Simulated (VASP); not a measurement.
# Co (Fm-3m) in VASP: a series of runs

The runs below take Co through single point, relaxation of cell and atoms, with LDA.

Program: VASP 6.6.1. These are calculated values, not measurements. Logs are shortened: lines on timing, memory, paths and dates and some standing lists are left out, and cuts for length are marked.

**1. The cell of the first run**

It takes space group Fm-3m (No. 225, cubic). Conventional cell: a = 3.374 Å, b = 3.374 Å, c = 3.374 Å, α = 90.00°, β = 90.00°, γ = 90.00°. Within 3.2 Å of Co (site symmetry m-3m) lie 12 Co at 2.39 Å.

**2. Single point, LDA**

Contents of INCAR:

```
  PREC = Accurate
  ENCUT = 520
  EDIFF = 1E-6
  ISMEAR = -5
  SIGMA = 0.1
  LREAL = F
  LASPH = T
  NELM = 80
  ALGO = Normal
  ISIF = 2
  LWAVE = F
  LCHARG = F
  NBANDS = 10
```

Contents of KPOINTS:

```
regular mesh
0
Gamma
  8 8 8
```

Contents of POSCAR:

```
Co
1.0
    0.0000000000      1.6869460668      1.6869460668
    1.6869460668      0.0000000000      1.6869460668
    1.6869460668      1.6869460668      0.0000000000
Co
1
Direct
    0.0000000000      0.0000000000      0.0000000000
```

Potentials or basis: VASP PAW LDA potentials, release 64 (Co).

Run with:

```console
cat potpaw_LDA.64/Co/POTCAR > POTCAR
mpirun -np 1 vasp_std > vasp.out
```

OUTCAR:

```text
PREC = Accurate
   ENCUT = 520
   EDIFF = 1E-6
   ISMEAR = -5
   LREAL = F
   LASPH = T
   NELM = 80
   ISIF = 2

 ion  position               nearest neighbor table
   1  0.000  0.000  0.000-

  LATTYP: Found a face centered cubic cell.
 ALAT       =     3.3738921336

  Lattice vectors:

 A1 = (   0.0000000000,   1.6869460668,   1.6869460668)
 A2 = (   1.6869460668,   0.0000000000,   1.6869460668)
 A3 = (   1.6869460668,   1.6869460668,   0.0000000000)

Analysis of symmetry for initial positions (statically):
=====================================================================
 Subroutine PRICEL returns:
 Original cell was already a primitive cell.

 Routine SETGRP: Setting up the symmetry group for a
 face centered cubic supercell.

 Subroutine GETGRP returns: Found 48 space group operations
 (whereof 48 operations were pure point group operations)
 out of a pool of 48 trial point group operations.

The static configuration has the point symmetry O_h .

Analysis of symmetry for dynamics (positions and initial velocities):
=====================================================================
 Subroutine PRICEL returns:
 Original cell was already a primitive cell.

 Routine SETGRP: Setting up the symmetry group for a
 face centered cubic supercell.

 Subroutine GETGRP returns: Found 48 space group operations
 (whereof 48 operations were pure point group operations)
 out of a pool of 48 trial point group operations.

The dynamic configuration has the point symmetry O_h .

 Subroutine INISYM returns: Found 48 space group operations
 (whereof 48 operations are pure point group operations),
 and found     1 'primitive' translations

----------------------------------------------------------------------------------------

                                     Primitive cell

  volume of cell :       9.6014

  direct lattice vectors                    reciprocal lattice vectors
     0.000000000  1.686946067  1.686946067    -0.296393589  0.296393589  0.296393589
     1.686946067  0.000000000  1.686946067     0.296393589 -0.296393589  0.296393589
     1.686946067  1.686946067  0.000000000     0.296393589  0.296393589 -0.296393589

  length of vectors
     2.385702007  2.385702007  2.385702007     0.513368756  0.513368756  0.513368756

  position of ions in fractional coordinates (direct lattice)
     0.000000000  0.000000000  0.000000000

  ion indices of the primitive-cell ions
   primitive index   ion index
                 1           1

----------------------------------------------------------------------------------------

 KPOINTS: regular mesh

Automatic generation of k-mesh.
 Grid dimensions read from file:
 generate k-points for:    8    8    8

 Generating k-lattice:

  Cartesian coordinates                     Fractional coordinates (reciprocal lattice)
    -0.037049199  0.037049199  0.037049199     0.125000000  0.000000000  0.000000000
     0.037049199 -0.037049199  0.037049199     0.000000000  0.125000000  0.000000000
     0.037049199  0.037049199 -0.037049199     0.000000000  0.000000000  0.125000000

  Length of vectors
     0.064171095  0.064171095  0.064171095

  Shift w.r.t. Gamma in fractional coordinates (k-lattice)
     0.000000000  0.000000000  0.000000000

 TETIRR: Found     76 inequivalent tetrahedra from     3072

 Subroutine IBZKPT returns following result:
 ===========================================

 Found     29 irreducible k-points:

 Following reciprocal coordinates:
            Coordinates               Weight
  0.000000  0.000000  0.000000      1.000000
  0.125000  0.000000  0.000000      8.000000
  0.250000  0.000000  0.000000      8.000000
  0.375000  0.000000  0.000000      8.000000
  0.500000  0.000000  0.000000      4.000000
  0.125000  0.125000  0.000000      6.000000
[... 16 lines left out ...]
  0.500000  0.250000  0.125000     48.000000
 -0.375000  0.250000  0.125000     24.000000
 [... further k-points ...]
   k-points           NKPTS =     29   k-points in BZ     NKDIM =     29   number of bands    NBANDS=     10
   number of dos      NEDOS =    301   number of ions     NIONS =      1
   total plane-waves  NPLWV =   5832
   dimension x,y,z NGX =    18 NGY =   18 NGZ =   18
   dimension x,y,z NGXF=    36 NGYF=   36 NGZF=   36
   ions per type =               1
   NGX,Y,Z   is equivalent  to a cutoff of  12.54, 12.54, 12.54 a.u.
   NGXF,Y,Z  is equivalent  to a cutoff of  25.09, 25.09, 25.09 a.u.
 SYSTEM =  unknown system
   PREC   = accura    normal or accurate (medium, high low for compatibility)
   ISTART =      0    job   : 0-new  1-cont  2-samecut
   ICHARG =      2    charge: 1-file 2-atom 10-const
   ISPIN  =      1    spin polarized calculation?
   LNONCOLLINEAR =      F non collinear calculations
   LSORBIT =      F    spin-orbit coupling
   LASPH  =      T    aspherical Exc in radial PAW
   ENCUT  =  520.0 eV  38.22 Ry    6.18 a.u.   4.44  4.44  4.44*2*pi/ulx,y,z
   NELM   =     80;   NELMIN=  2; NELMDL= -5     # of ELM steps
   EDIFF  = 0.1E-05   stopping-criterion for ELM
   LREAL  =      F    real-space projection
   EDIFFG = 0.1E-04   stopping-criterion for IOM
   NSW    =      0    number of steps for IOM
   IBRION =     -1    ionic relax: 0-MD 1-quasi-New 2-CG
   NFREE  =      0    steps in history (QN), initial steepest desc. (CG)
   ISIF   =      2    stress and relaxation
   ISYM   =      2    0-nonsym 1-usesym 2-fastsym
   POTIM  = 0.5000    time-step for ionic-motion
   TEBEG  =    0.0;   TEEND  =   0.0 temperature during run
   PSTRESS=    0.0 pullay stress
   NELECT =       9.0000    total number of electrons
   NUPDOWN=      -1.0000    fix difference up-down
   EMIN   =  10.00;   EMAX   =-10.00  energy-range for DOS
   EFERMI =   0.00;   METHOD = LEGACY
   ISMEAR =    -5;   SIGMA  =   0.10  broadening in eV -4-tet -1-fermi 0-gaus
   EFERMI_NEDOS =   21; number of points for ismear=-14 and -15
   IALGO  =     38    algorithm
   IMIX   =      4    mixing-type and parameters
     AMIX     =   0.40;   BMIX     =  1.00
     AMIX_MAG =   1.60;   BMIX_MAG =  1.00
  volume/ion in A,a.u.               =       9.60        64.79
  Fermi-wavevector in a.u.,A,eV,Ry     =   1.602179  3.027680 34.925866  2.566979
  Thomas-Fermi vector in A             =   2.699041
   LORBIT       =      0    0 simple, 1 ext, 2 COOP (PROOUT), +10 PAW based schemes
   GGA     = CA    functional components
   LHFCALC =     F    Hartree Fock is set to
   AEXX    =    0.0000 exact exchange contribution
   IVDW    =     0    specifies the selected vdW correction
   LEPSILON=     F    determine dielectric tensor
   LRPA    =     F    only Hartree local field effects (RPA)
 non-spin polarized calculation
 Fermi weights with tetrahedron method with Bloechl corrections
  energy-cutoff  :      520.00
  volume of cell :        9.60
 maximum number of plane-waves:       273
 NGX is ok and might be reduce to    18
   NGX =  9   NGY =  9   NGZ =  9

 number of electron       9.0000007 magnetization

 Free energy of the ion-electron system (eV)
  ---------------------------------------------------
  ext. energy  EPLUGINS =         0.00000000
  ---------------------------------------------------
  free energy    TOTEN  =        -8.03306670 eV

  energy without entropy =       -8.03306670  energy(sigma->0) =       -8.03306670

 E-fermi :  11.8123     XC(G=0): -14.4862

 val. band max:       12.1724166104   @ k =   0.5000   0.5000   0.0000
 cond. band min:      11.7675333661   @ k =  -0.3750   0.1250   0.0000
 fundamental gap:     -0.4048832443
 Fermi energy:        11.8123029171

 k-point     1 :       0.0000    0.0000    0.0000
  band No.  band energies     occupation
      1       2.2170      2.00000
      2       9.6055      2.00000
      3       9.6055      2.00000
      4       9.6055      2.00000
      5      11.1688      2.00000
      6      11.1688      2.00000
      7      35.8789      0.00000
      8      41.3102      0.00000
      9      41.3102      0.00000
     10      41.3102      0.00000

 k-point     2 :       0.1250    0.0000    0.0000
  band No.  band energies     occupation
      1       2.8890      2.00000
      2       9.3910      2.00000
      3       9.7701      2.00000
      4       9.7701      2.00000
      5      11.1041      2.00000
      6      11.1041      2.00000
      7      34.2285      0.00000
      8      37.5968      0.00000
      9      40.7073      0.00000
     10      40.7073      0.00000

 k-point     3 :       0.2500    0.0000    0.0000
  band No.  band energies     occupation
      1       4.6404      2.00000
      2       9.1134      2.00000
      3       9.8898      2.00000
      4       9.8898      2.00000
      5      11.2763      2.03763
      6      11.2763      2.14549
      7      28.2417      0.00000
      8      36.3341      0.00000
      9      39.9031      0.00000
     10      39.9031      0.00000

 k-point     4 :       0.3750    0.0000    0.0000
  band No.  band energies     occupation
      1       6.1645      2.00000
      2       9.6799      2.00000
      3       9.6799      2.00000
      4      10.0444      2.00000
      5      11.8581      0.71801
      6      11.8581      0.15757
      7      22.5651      0.00000
      8      35.0277      0.00000
      9      39.3509      0.00000
     10      39.3509      0.00000

 k-point     5 :       0.5000    0.0000    0.0000
  band No.  band energies     occupation
      1       6.4443      2.00000
      2       9.5567      2.00000
      3       9.5567      2.00000
      4      11.6078      2.00000
      5      12.1618     -0.02978
      6      12.1618      0.00000
      7      19.6078      0.00000
      8      34.4576      0.00000
      9      39.1080      0.00000
     10      39.1080      0.00000

 k-point     6 :       0.1250    0.1250    0.0000
  band No.  band energies     occupation
      1       3.1085      2.00000
      2       9.2000      2.00000
      3       9.9168      2.00000
      4       9.9168      2.00000
      5      10.7995      2.00000
      6      11.3102      2.00000
      7      35.2616      0.00000
      8      37.9173      0.00000
      9      37.9173      0.00000
     10      38.0817      0.00000

 k-point     7 :       0.2500    0.1250    0.0000
  band No.  band energies     occupation
      1       4.5069      2.00000
      2       8.8063      2.00000
      3       9.9779      2.00000
      4      10.1807      2.00000
      5      10.8852      2.03144
      6      11.5137      1.67851
      7      30.7198      0.00000
      8      35.4372      0.00000
      9      36.0517      0.00000
     10      39.3767      0.00000

 k-point     8 :       0.3750    0.1250    0.0000
  band No.  band energies     occupation
      1       6.2539      2.00000
      2       8.8773      2.00000
      3       9.5561      2.00000
      4      10.0847      2.00000
      5      11.9767      0.92348
      6      12.0814      0.04984
      7      24.6418      0.00000
      8      34.0193      0.00000
      9      35.2648      0.00000
     10      38.1578      0.00000

 k-point     9 :       0.5000    0.1250    0.0000
  band No.  band energies     occupation
      1       6.8295      2.00000
      2       9.1489      2.00000
      3       9.8884      2.00000
      4      10.0365      2.00000
      5      12.1824     -0.14509
      6      13.9458      0.00000
      7      20.1155      0.00000
      8      32.6479      0.00000
      9      35.8293      0.00000
     10      36.7508      0.00000
[... 118 lines left out ...]
 k-point    19 :       0.5000    0.3750    0.0000
  band No.  band energies     occupation
      1       6.7568      2.00000
      2       7.3906      2.00000
      3      11.0938      2.02539
      4      11.7655      1.73924
      5      12.3016      0.00000
      6      15.2840      0.00000
      7      24.4885      0.00000
      8      25.7102      0.00000
      9      29.2247      0.00000
     10      35.1228      0.00000

 k-point    20 :      -0.3750    0.3750    0.0000
  band No.  band energies     occupation
      1       7.3544      2.00000
      2       7.7811      2.00000
      3       9.9768      2.00000
      4      11.3643      2.00000
      5      12.0303     -0.06237
      6      18.8513      0.00000
      7      20.5636      0.00000
      8      23.9598      0.00000
      9      30.8850      0.00000
     10      35.6001      0.00000

 k-point    21 :       0.5000    0.5000    0.0000
  band No.  band energies     occupation
      1       6.4477      2.00000
      2       7.1257      2.00000
      3      12.1724      1.43673
      4      12.3988     -1.28491
      5      12.3988      0.00000
      6      14.7142      0.00000
      7      23.2818      0.00000
      8      28.1402      0.00000
      9      28.1402      0.00000
     10      33.8672      0.00000

 k-point    22 :       0.3750    0.2500    0.1250
  band No.  band energies     occupation
      1       5.9769      2.00000
      2       8.4333      2.00000
      3       9.5762      2.00000
      4      10.7935      2.00000
      5      10.9005      2.28101
      6      12.3145     -0.05808
      7      29.1155      0.00000
      8      29.7154      0.00000
      9      35.3045      0.00000
     10      39.5340      0.00000

 k-point    23 :       0.5000    0.2500    0.1250
  band No.  band energies     occupation
      1       7.2808      2.00000
      2       8.5318      2.00000
      3       9.1081      2.00000
      4      10.5907      2.00000
      5      11.7039      1.34836
      6      14.1033      0.00000
      7      23.5132      0.00000
      8      29.1176      0.00000
      9      32.5423      0.00000
     10      40.0128      0.00000

 k-point    24 :      -0.3750    0.2500    0.1250
  band No.  band energies     occupation
      1       7.5277      2.00000
      2       8.4899      2.00000
      3       9.4169      2.00000
      4      10.4114      2.00000
      5      12.0440     -0.17156
      6      16.2809      0.00000
      7      19.8395      0.00000
      8      29.4935      0.00000
      9      31.0599      0.00000
     10      39.4633      0.00000

 [... further k-points ...]
[... 5 lines left out ...]
  --------------------------------------------------------------------------------------
  -------------------------------------------------------------------------------------
  Total       -0.0591449     -0.0591449     -0.0591449     -0.0000000      0.0000000      0.0000000
  in kB       -9.8694876     -9.8694876     -9.8694876     -0.0000000      0.0000000      0.0000000
  external PRESSURE =      -9.8694876 kB  Pullay stress =       0.0000000 kB

 VOLUME and BASIS-vectors are now :
 -----------------------------------------------------------------------------
  energy-cutoff  :      520.00
  volume of cell :        9.60
      direct lattice vectors                 reciprocal lattice vectors
     0.000000000  1.686946067  1.686946067    -0.296393589  0.296393589  0.296393589
     1.686946067  0.000000000  1.686946067     0.296393589 -0.296393589  0.296393589
     1.686946067  1.686946067  0.000000000     0.296393589  0.296393589 -0.296393589

 POSITION                                       TOTAL-FORCE (eV/Angst)
 -----------------------------------------------------------------------------------
      0.00000      0.00000      0.00000        -0.000000      0.000000      0.000000
 -----------------------------------------------------------------------------------
    total drift:                                0.000000     -0.000000      0.000000

  FREE ENERGIE OF THE ION-ELECTRON SYSTEM (eV)
  ---------------------------------------------------
  free  energy   TOTEN  =        -8.0330667048 eV

  energy  without entropy=       -8.0330667048  energy(sigma->0) =       -8.03306670
```

Run time: 2 s. Hardware: 1 thread of AMD EPYC 9R45 (Zen 5), shared host; peak memory 0.08 GiB.

Results:

```
Free energy : -8.0331 eV
Pressure    : -1.0 GPa
```

Caveat: the k points lie up to 0.40 Å⁻¹ apart; the run has no spin polarisation; tetrahedron occupations give inexact forces and stress in metals. Spin polarisation is off, so any magnetic state and its effect on volume and gap are missing.

**3. Relaxation of cell and atoms, LDA**

This run uses another cell than the first one, of 11.55 Å³/atom, 1.203 times its volume.

Contents of INCAR:

```
SYSTEM = Co
PREC     = Accurate       ! precision mode
ENCUT    = 600            ! plane-wave cutoff, eV
EDIFF    = 1E-6           ! SCF threshold, eV
ISMEAR   = -5             ! smearing method
SIGMA    = 0.1            ! smearing width, eV
LREAL    = .False.        ! projectors in reciprocal space
LASPH    = .True.         ! aspherical terms in the spheres
NELM     = 60             ! most SCF steps
ALGO     = Normal         ! electronic algorithm
ISIF     = 3              ! what is computed and relaxed
LWAVE    = .False.        ! write WAVECAR
LCHARG   = .False.        ! write CHGCAR
IBRION   = 2              ! ionic algorithm
NSW      = 60             ! ionic steps
EDIFFG   = -0.01          ! ionic threshold
```

Contents of KPOINTS:

```
regular mesh
0
Gamma
  8 8 8
  0 0 0
```

Contents of POSCAR:

```
Co
1.0
    0.0000000000      1.7939670000      1.7939670000
    1.7939670000      0.0000000000      1.7939670000
    1.7939670000      1.7939670000      0.0000000000
Co
1
Direct
    0.0000000000      0.0000000000      0.0000000000
```

Potentials or basis: VASP PAW LDA potentials, release 64 (Co).

Run with:

```console
cat potpaw_LDA.64/Co/POTCAR > POTCAR
mpirun -np 1 vasp_std > vasp.out
```

Wall time 7.6 s (1 thread of AMD EPYC 9R45 (Zen 5), shared host); peak memory 0.1 GiB.

Results (log left out):

```yaml
Free_energy: -8.0340 eV
Relaxed_volume: 9.57 Å³/atom
Relaxed_cell: a = 2.383 Å, b = 2.383 Å, c = 2.383 Å, α = 60.00°, β = 60.00°, γ = 60.00°
Space_group_after_relaxing_to_0.05_Å: Fm-3m (No. 225)
Energy_gained_by_relaxing: 278.8 meV/atom
Ionic_steps: 7
Pressure_after_relaxing: 0.0 GPa
```

Step by step:
| step | energy change (eV) | largest force (eV/Å) | pressure (GPa) | volume (Å³) |
| --- | --- | --- | --- | --- |
| 1 | 0.0000 | 0.0000 | -37.64 | 11.55 |
| 2 | 0.3510 | 0.0000 | 126.45 | 7.58 |
| 3 | -0.2777 | 0.0000 | -3.30 | 9.67 |
| 4 | -0.2787 | 0.0000 | -1.01 | 9.60 |
| 5 | -0.2788 | 0.0000 | 0.18 | 9.56 |
| 6 | -0.2788 | 0.0000 | -0.25 | 9.58 |
| 7 | -0.2788 | 0.0000 | -0.01 | 9.57 |

Final structure:
```cif
data_structure
_symmetry_space_group_name_H-M 'P 1'
_symmetry_Int_Tables_number 1
_cell_length_a 2.3831
_cell_length_b 2.3831
_cell_length_c 2.3831
_cell_angle_alpha 60.000
_cell_angle_beta 60.000
_cell_angle_gamma 60.000
_cell_volume 9.57
loop_
_atom_site_label
_atom_site_type_symbol
_atom_site_fract_x
_atom_site_fract_y
_atom_site_fract_z
_atom_site_occupancy
Co1 Co 0.00000 0.00000 0.00000 1
```

Levels at points of the mesh, in eV from the Fermi level:
```
           k point  band 1  band 2  band 3  band 4  band 5  band 6  band 7  band 8
(0.00, 0.00, 0.00)   -9.62   -2.22   -2.22   -2.22   -0.65   -0.65   24.09   33.48
(0.50, 0.00, 0.00)   -5.39   -2.27   -2.27   -0.21    0.35    0.35    7.83   22.67
(0.50, 0.50, 0.00)   -5.39   -4.71    0.36    0.59    0.59    2.91   11.50   16.36
```

Caveat: the k points lie up to 0.40 Å⁻¹ apart in the final cell; the volume moved by over 15 % at a fixed basis, so the end points are rough; the volume moved by -17 % from the deposited cell, more than functionals usually miss; the run has no spin polarisation; tetrahedron occupations give inexact forces and stress in metals. LDA usually gives volumes a few per cent too small.

(Continued in part 2 of 2.)
